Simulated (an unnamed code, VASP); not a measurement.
# Ni in VASP and in the unnamed code

```
Ni
1.0
    -1.40024    1.40024    1.40024
     1.40024   -1.40024    1.40024
     1.40024    1.40024   -1.40024
Ni
1
Cartesian
  0.0000 0.0000 0.0000
```

Alike in both runs: functional PBE; k mesh 22 × 22 × 22; occupations gaussian, width 0.1 eV; collinear spin.

The unnamed code relaxed the structure, and its values are those at the end. VASP's run is a single point on that final structure, the one shown.

|  | VASP | unnamed code |
| --- | --- | --- |
| version | VASP 6.6.1 | unnamed code |
| potentials or method | VASP PAW PBE potentials, release 64 (Ni) | scalar-relativistic, plane waves, PAW |
| plane-wave cutoff (eV) | 520 | 420 |
| valence electrons in the cell | 10 | 18 |

```csv
,VASP,unnamed code,unnamed code less VASP
gap on the k mesh at the Fermi level (eV),none,none,-
pressure (GPa),-0.2,0.0,+0.23
net moment per atom (μB),0.54,0.55,+0.010
size of the moment on the site where the two differ most (μB),0.55,0.58,+0.031
```

Site moments also hang on the region over which each program counts them. A gap of «none» marks a metal or a gap that the smearing closes. VASP's potentials hold 10 valence electrons a cell and the unnamed code's 18, so a difference there can come from the potentials and not from the codes.

How long it took:

|  | VASP | unnamed code |
| --- | --- | --- |
| wall time | not given | 16 s |
| run on | 1 core | 1 thread |
| processor | AMD EPYC 9R45 (Zen 5) | AMD EPYC 9R45 (Zen 5) |
| launch command | `mpirun -np 1 vasp_std > vasp.out` | `dft run input.yaml --threads 1 --pin off --max-ram 2560MiB --backend cpu --events-out ev --progress --plain --runs-dir out` |

Each time is that of a single run on a shared host, so it is rough. The unnamed code's time covers its whole relaxation, of 5 steps. The unnamed code was a development build.
